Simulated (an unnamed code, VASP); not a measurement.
**Two plane-wave programs on Gd**

Contents of INCAR:

```
SYSTEM = Gd
ALGO     = Normal         ! electronic algorithm
EDIFF    = 1E-6           ! SCF threshold, eV
ENCUT    = 520            ! plane-wave cutoff, eV
GGA      = CA             ! functional
ISIF     = 2              ! what is computed and relaxed
ISMEAR   = -1             ! smearing method
ISPIN    = 2              ! spin polarisation
LASPH    = .TRUE.         ! aspherical terms in the spheres
LCHARG   = .TRUE.         ! write CHGCAR
LELF     = .TRUE.         ! ELF
LMAXMIX  = 6              ! l up to which the mixer works
LORBIT   = 11             ! projections on sites
LREAL    = .FALSE.        ! projectors in reciprocal space
LVHAR    = .TRUE.       
LWAVE    = .FALSE.        ! write WAVECAR
MAGMOM   = 7              ! initial moments
NBANDS   = 19             ! bands
NELM     = 150            ! most SCF steps
PREC     = Accurate       ! precision mode
SIGMA    = 0.15           ! smearing width, eV
```

KPOINTS

```
k-points
0
G
  10 10 10
  0 0 0
```

The input POSCAR:

```
Gd
1.0
    0.0000000000      2.6530129755      2.6530129755
    2.6530129755      0.0000000000      2.6530129755
    2.6530129755      2.6530129755      0.0000000000
Gd
1
Direct
    0.0000000000      0.0000000000      0.0000000000
```

Input for the unnamed code:

```yaml
crystal:
  lattice:
    - [0.0, 2.653012975475754, 2.653012975475754]
    - [2.653012975475754, 0.0, 2.653012975475754]
    - [2.653012975475754, 2.653012975475754, 0.0]
  atoms:
    - { symbol: Gd, position: [0.0, 0.0, 0.0], spin: 7.0 }
basis:
  ecutwfc: 500.0
kpoints:
  mp_grid:
    grid: [10, 10, 10]
hamiltonian:
  xc: lda
  pseudopotentials:
    kind: paw
magnetization:
  spin_polarized: true
scf:
  occupations:
    method: fermi_dirac
    width: 0.15
output:
  stress: true
```

Alike in both runs: task single point; functional LDA; k mesh 10 × 10 × 10; occupations fermi-dirac, width 0.15 eV; collinear spin.

```csv
,VASP,unnamed code
version,VASP 6.6.1,unnamed code
potentials or method,"VASP PAW PBE potentials, release 64 (Gd), cutoff 520 eV","plane waves, PAW"
valence electrons in the cell,18,18
```

```csv
,VASP,unnamed code,unnamed code less VASP
pressure (GPa),-5.3,-5.5,-0.17
net moment per atom (μB),7.28,7.38,+0.104
size of the moment on the site where the two differ most (μB),6.79,7.17,+0.376
```

The net moments are unlike, so the other rows may belong to different states. VASP's potentials were made for PBE, not for LDA. LDA's correlation is that of Perdew and Zunger in VASP and of Perdew and Wang (1992) in the unnamed code. Site moments also hang on the region over which each program counts them.

Spin-orbit coupling is off throughout.
